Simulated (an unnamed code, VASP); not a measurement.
# P3N in VASP and in the unnamed code

File INCAR:

```
PREC = Accurate ; ENCUT = 600
EDIFF = 1E-6 ; ISMEAR = 0
SIGMA = 0.1 ; LREAL = F
LASPH = T ; NELM = 60
ALGO = Normal ; ISIF = 3
LWAVE = F ; LCHARG = F
GGA = PE ; IBRION = 2
NSW = 90 ; EDIFFG = -0.04
```

File KPOINTS:

```
regular mesh
0
Gamma
  6 6 4
```

File POSCAR:

```
P3N
1.0
    3.9423926895      0.0000000000      0.0000000000
   -1.9711963448      3.4142122208      0.0000000000
    0.0000000000      0.0000000000      4.5375085647
P N
3 1
Direct
    0.4288861508      0.0202487777      0.8184968047
    0.9797512223      0.4086373731      0.8184968047
    0.5913626269      0.5711138492      0.8184968047
    0.6666666667      0.3333333333      0.1250000000
```

Input for the unnamed code:

```yaml
crystal:
  lattice:
    - [3.9423926895, 0.0, 0.0]
    - [-1.9711963448, 3.4142122208, 0.0]
    - [0.0, 0.0, 4.5375085647]
  atoms:
    - { symbol: P, position: [0.4288861508, 0.0202487777, 0.8184968047] }
    - { symbol: P, position: [0.9797512223, 0.4086373731, 0.8184968047] }
    - { symbol: P, position: [0.5913626269, 0.5711138492, 0.8184968047] }
    - { symbol: "N", position: [0.6666666667, 0.3333333333, 0.125] }
basis:
  ecutwfc: 420
kpoints:
  mp_grid: { grid: [6, 6, 4] }
hamiltonian:
  xc: pbe
scf:
  occupations: { method: gaussian, width: 0.1 }
  lower_state_search: "off"
output:
  forces: true
  stress: true
  eigenvalues: true
relax:
  adjacent_minimum: "off"
  f_tol: 0.04
  max_steps: 70
  cell: { stress_tol: 0.4 }
```

Alike in both runs: task relaxation of cell and atoms; functional PBE; k mesh 6 × 6 × 4; occupations gaussian, width 0.1 eV; no spin polarisation.

```csv
,VASP,unnamed code
version,VASP 6.6.1,unnamed code
potentials or method,"VASP PAW PBE potentials, release 64 (P, N)","scalar-relativistic, plane waves, PAW"
plane-wave cutoff (eV),600,420
valence electrons in the cell,20,20
```

|  | VASP | unnamed code | unnamed code less VASP |
| --- | --- | --- | --- |
| gap on the k mesh at the Fermi level, each at its own relaxed structure (eV) | 2.58 | 3.19 | +0.601 |
| relaxed volume (Å³/atom) | 28.50 | 36.11 | +7.613 |
| relaxed length of the cell vector where the two differ most in proportion (Å) | 5.303 | 5.836 | +0.5335 |

One of these differences is far larger than is usual between the two programs; its cause wasn't traced.

Noted on VASP's run: the volume moved by over 15 %.

Time and hardware:

- unnamed code: 49 s of wall time on 1 thread of an Intel Xeon 6975P-C (Granite Rapids), started by `dft run input.yaml --threads 1 --pin off --max-ram 2560MiB --backend cpu --events-out ev --progress --plain --runs-dir out`.

Each run was timed once on a host shared with other jobs, which can slow it. The unnamed code's time covers its whole relaxation, of 23 steps. The unnamed code was a development build.
